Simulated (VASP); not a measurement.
Set up this calculation in VASP 6.6.1, as the native input.

* Task: single point
* Functional: PBE
* Potentials or basis: VASP PAW PBE potentials, release 64 (Li_sv, Nb_sv, O)
* Cutoff: 520 eV
* k mesh: 6 × 6 × 6
* Occupations: gaussian, width 0.05 eV
* Spin: no spin polarisation
* Dipole correction: no
* Further INCAR settings: ALGO = Normal; EDIFF = 1e-06; NBANDS = 45

The structure of LiNbO3 lies in POSCAR:

```
LiNbO3
1.0
    2.4896500000      1.4374000978      4.5984740720
   -2.4896500000      1.4374000978      4.5984740720
    0.0000000000     -2.8748001953      4.5984740721
Li Nb O
2 2 6
Direct
    0.2500000000      0.2500000000      0.2500000000
    0.7500000000      0.7500000000      0.7500000000
    0.0000000000      0.0000000000      0.0000000000
    0.5000000000      0.5000000000      0.5000000000
    0.1303353734      0.3696646266      0.7500000000
    0.7500000000      0.1303353734      0.3696646266
    0.3696646266      0.7500000000      0.1303353734
    0.8696646266      0.6303353734      0.2500000000
    0.2500000000      0.8696646266      0.6303353734
    0.6303353734      0.2500000000      0.8696646266
```

These files were run (other wordings do the same):

INCAR

```
  PREC = Accurate
  ENCUT = 520
  EDIFF = 1E-6
  ISMEAR = 0
  SIGMA = 0.05
  LREAL = False
  LASPH = True
  NELM = 80
  ALGO = Normal
  ISIF = 2
  LWAVE = False
  LCHARG = False
  GGA = PE
  NBANDS = 45
```

KPOINTS

```
regular mesh
0
Gamma
  6 6 6
```

Potentials or basis: VASP PAW PBE potentials, release 64 (Li_sv, Nb_sv, O).

Command:

```console
$ cat potpaw_PBE.64/Li_sv/POTCAR potpaw_PBE.64/Nb_sv/POTCAR potpaw_PBE.64/O/POTCAR > POTCAR
$ mpirun -np 1 vasp_std > vasp.out
```

It gave:

The largest force is 0.826 eV/Å. The band gap on the k mesh is 2.74 eV (least direct gap 2.93 eV).

Run time: 99 s on 1 thread of Intel(R) Xeon(R) 6975P-C (Granite Rapids), on a shared host, peak memory 0.29 GiB.
